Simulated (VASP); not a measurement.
A run of VASP 6.6.1 is set up as follows.

INCAR

```
SYSTEM = BaF2
  PREC = Accurate
  ENCUT = 660
  EDIFF = 1E-8
  ISMEAR = 0
  SIGMA = 0.05
  LREAL = .FALSE.
  LASPH = .TRUE.
  NELM = 120
  ALGO = Normal
  ISIF = 2
  LWAVE = .FALSE.
  LCHARG = .FALSE.
  METAGGA = R2SCAN
  LMIXTAU = .TRUE.
  IBRION = 6
  NFREE = 2
  POTIM = 0.015
  NSW = 1
  GGA_COMPAT = .FALSE.
```

Contents of KPOINTS:

```
regular mesh
0
G
  6 6 6
  0 0 0
```

File POSCAR:

```
BaF2
1.0
    0.0000000000      3.0973169615      3.0973169615
    3.0973169615      0.0000000000      3.0973169615
    3.0973169615      3.0973169615      0.0000000000
Ba F
1 2
Direct
    0.0000000000      0.0000000000      0.0000000000
    0.2500000000      0.2500000000      0.2500000000
    0.7500000000      0.7500000000      0.7500000000
```

Potentials or basis: VASP PAW PBE potentials, release 64 (Ba_sv, F).

Launch:

```console
$ cat potpaw_PBE.64/Ba_sv/POTCAR potpaw_PBE.64/F/POTCAR > POTCAR
$ mpirun -np 1 vasp_std > vasp.out
```

(1) What does it give for the highest phonon frequency at Γ, LO-TO splitting left out?

## Answers

(1) 254 cm⁻¹.

Time and hardware: the r2SCAN phonon run behind this needed 19 min of wall time on one MPI rank of virtual AMD Turin. The host was shared, so the time is rough.
